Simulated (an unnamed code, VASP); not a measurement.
**Si16O in VASP and in the unnamed code**

```xyz
17
Lattice="0.0000 5.4300 5.4300 5.4300 0.0000 5.4300 5.4300 5.4300 0.0000" Properties=species:S:1:pos:R:3 pbc="T T T"
Si   -0.0703    0.2563   -0.2415
Si    1.3471    1.3292    1.3431
Si    2.9665    2.5881    0.1854
Si    4.0535    4.3804    1.1752
Si    2.6989   -0.0164    2.7255
Si    3.9600    1.5931    3.8886
Si    5.7392    2.7022    2.9015
Si    7.0652    3.9951    4.3145
Si    0.0115    2.7105    2.6964
Si    1.2938    4.1461    4.0405
Si    2.7007    5.4641    2.7090
Si    4.1742    6.7168    4.0665
Si    2.6564    2.8154    5.4226
Si    4.0771    4.0825    6.7951
Si    5.5143    5.3624    5.4485
Si    6.8100    6.7928    6.7775
O     5.4302    4.0991    2.0599
```

Alike in both runs: functional PBE; dispersion D3(BJ); k mesh 2 × 2 × 2; occupations fermi-dirac, width 0.05 eV; collinear spin.

The unnamed code relaxed the structure, and its values are those at the end. VASP's run is a single point on that final structure, the one shown.

|  | VASP | unnamed code |
| --- | --- | --- |
| version | VASP 6.6.1 | unnamed code |
| potentials or method | VASP PAW PBE potentials, release 64 (Si, O) | scalar-relativistic, plane waves, PAW |
| plane-wave cutoff (eV) | 520 | 420 |
| valence electrons in the cell | 70 | 70 |

```csv
,VASP,unnamed code,unnamed code less VASP
rms of the force components (eV/Å),0.037,0.025,-0.0121
net moment per atom (μB),0.00,0.00,0.000
```

The unnamed code's warnings: seeded moment not kept.

The k mesh is coarse, so the values compare programs but aren't converged.

Cost of the runs:

|  | VASP | unnamed code |
| --- | --- | --- |
| wall time | not given | 183 s |
| run on | 1 core | 1 thread |
| processor | Intel Xeon 8259CL | Arm Neoverse V1 |
| launch command | `mpirun -np 1 vasp_std > vasp.out` | `dft run input.yaml --threads 1 --pin off --max-ram 3072MiB --backend cpu --events-out ev --progress --plain --runs-dir out` |

Each time is that of a single run on a host shared with other jobs, which can slow it. The unnamed code's time covers its whole relaxation, of 12 steps. The unnamed code was a development build.
